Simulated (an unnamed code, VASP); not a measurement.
## B5As4 in VASP and in the unnamed code

```
B As
1.0
     3.40035    0.00000    0.00000
     0.00000    3.40035    0.00000
     0.00000    0.00000   24.61764
B As
5 4
Direct
  0.50000 0.50000 0.30466
  0.00000 0.00000 0.40233
  0.50000 0.50000 0.50000
  0.00000 0.00000 0.59767
  0.50000 0.50000 0.69534
  0.50000 0.00000 0.35349
  0.00000 0.50000 0.45116
  0.50000 0.00000 0.54884
  0.00000 0.50000 0.64651
```

Alike in both runs: task single point; functional PBE; k mesh 8 × 8 × 1; occupations gaussian, width 0.05 eV; no spin polarisation.

|  | VASP | unnamed code |
| --- | --- | --- |
| version | VASP 6.6.1 | unnamed code |
| potentials or method | VASP PAW PBE potentials, release 64 (B, As) | scalar-relativistic, plane waves, PAW |
| plane-wave cutoff (eV) | 520 | 420 |
| valence electrons in the cell | 35 | 75 |

```csv
,VASP,unnamed code,unnamed code less VASP
gap on the k mesh at the Fermi level (eV),none,none,-
rms of the force components (eV/Å),0.483,0.488,+0.0050
```

A gap of «none» marks a metal or a gap that the smearing closes. VASP's potentials hold 35 valence electrons a cell and the unnamed code's 75, so a difference there can come from the potentials and not from the codes. The unnamed code's warnings: xc potential rough in thin density.

Time and hardware:

- unnamed code: 84 s of wall time on 1 thread of an Intel Xeon at 2.5 GHz (Skylake/Cascade Lake), started by `dft run input.yaml --threads 1 --pin off --max-ram 2560MiB --backend cpu --events-out ev --progress --plain --runs-dir out`.

Each run was timed once on a host shared with other jobs, which can slow it. A run may also have computed things that aren't shown. The unnamed code was a development build.
